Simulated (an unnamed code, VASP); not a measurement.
**Two plane-wave programs on In4PN3**

File POSCAR:

```
In4PN3
1.0
   -2.6766612802      2.6766612802      5.2519263742
    2.6766612802     -2.6766612802      5.2519263742
    2.6766612802      2.6766612802     -5.2519263742
N In P
3 4 1
Direct
    0.2500000000      0.7500000000      0.5000000000
    0.5000000000      0.5000000000      0.0000000000
    0.7500000000      0.2500000000      0.5000000000
    0.8596626158      0.4111234247      0.0000000000
    0.1403373842      0.1403373842      0.5514608088
    0.4111234247      0.8596626158      0.0000000000
    0.5888765753      0.5888765753      0.4485391912
    0.0000000000      0.0000000000      0.0000000000
```

Contents of INCAR.step1:

```
PREC = Accurate ; ENCUT = 520
ISMEAR = -1 ; SIGMA = 0.02
LREAL = False ; LASPH = True
NELM = 60 ; NBANDS = 46
GGA = PE ; ALGO = Normal
EDIFF = 1E-4 ; LWAVE = True
LCHARG = False
```

Contents of INCAR.step2:

```
PREC = Accurate ; ENCUT = 520
EDIFF = 1E-7 ; ISMEAR = -1
SIGMA = 0.02 ; LREAL = False
LASPH = True ; NELM = 60
ALGO = Normal ; ISIF = 2
LWAVE = False ; LCHARG = True
METAGGA = R2SCAN ; LMIXTAU = True
LELF = True ; LVHAR = True
NBANDS = 46 ; ISTART = 1
```

File KPOINTS:

```
Automatic mesh
0
Gamma
  6 6 6
```

Input for the unnamed code:

```yaml
crystal:
  lattice:
    - [-2.6766612802, 2.6766612802, 5.2519263742]
    - [2.6766612802, -2.6766612802, 5.2519263742]
    - [2.6766612802, 2.6766612802, -5.2519263742]
  atoms:
    - { symbol: "N", position: [0.25, 0.75, 0.5] }
    - { symbol: In, position: [0.8596626158, 0.4111234247, 0.0] }
    - { symbol: "N", position: [0.5, 0.5, 0.0] }
    - { symbol: In, position: [0.1403373842, 0.1403373842, 0.5514608088] }
    - { symbol: "N", position: [0.75, 0.25, 0.5] }
    - { symbol: In, position: [0.4111234247, 0.8596626158, 0.0] }
    - { symbol: P, position: [0.0, 0.0, 0.0] }
    - { symbol: In, position: [0.5888765753, 0.5888765753, 0.4485391912] }
kpoints:
  mp_grid: { grid: [6, 6, 6] }
hamiltonian:
  xc: r2scan
scf:
  occupations: { method: fermi_dirac, width: 0.02 }
  n_extra_bands: 6
output:
  forces: true
  stress: true
  eigenvalues: true
```

Alike in both runs: task single point; functional r2SCAN; k mesh 6 × 6 × 6; occupations fermi-dirac, width 0.02 eV; no spin polarisation.

```csv
,VASP,unnamed code
version,VASP 6.6.1,unnamed code
potentials or method,"VASP PAW PBE potentials, release 64 (N, In_d, P)","plane waves, PAW"
plane-wave cutoff (eV),520,500
valence electrons in the cell,72,72
```

|  | VASP | unnamed code | unnamed code less VASP |
| --- | --- | --- | --- |
| pressure (GPa) | -5.7 | -5.9 | -0.17 |
| rms of the force components (eV/Å) | 0.040 | 0.025 | -0.0147 |

VASP's potentials were made for PBE, not for r2SCAN.

Time and hardware:

|  | unnamed code | VASP |
| --- | --- | --- |
| wall time | 19 s | not given |
| run on | 2 threads | 1 core |
| processor | Arm Neoverse V2 | Intel Xeon 6975P-C (Granite Rapids) |
| launch command | `dft run input.yaml --threads 2 --pin off --max-ram 3686MiB --backend cpu --events-out ev --progress --plain --runs-dir out` | `mpirun -np 1 vasp_std > vasp.out` |

Each time is that of a single run on a host shared with other jobs, which can slow it. A run may also have computed things that aren't shown. The unnamed code was a development build. These times show the scale of the cost.
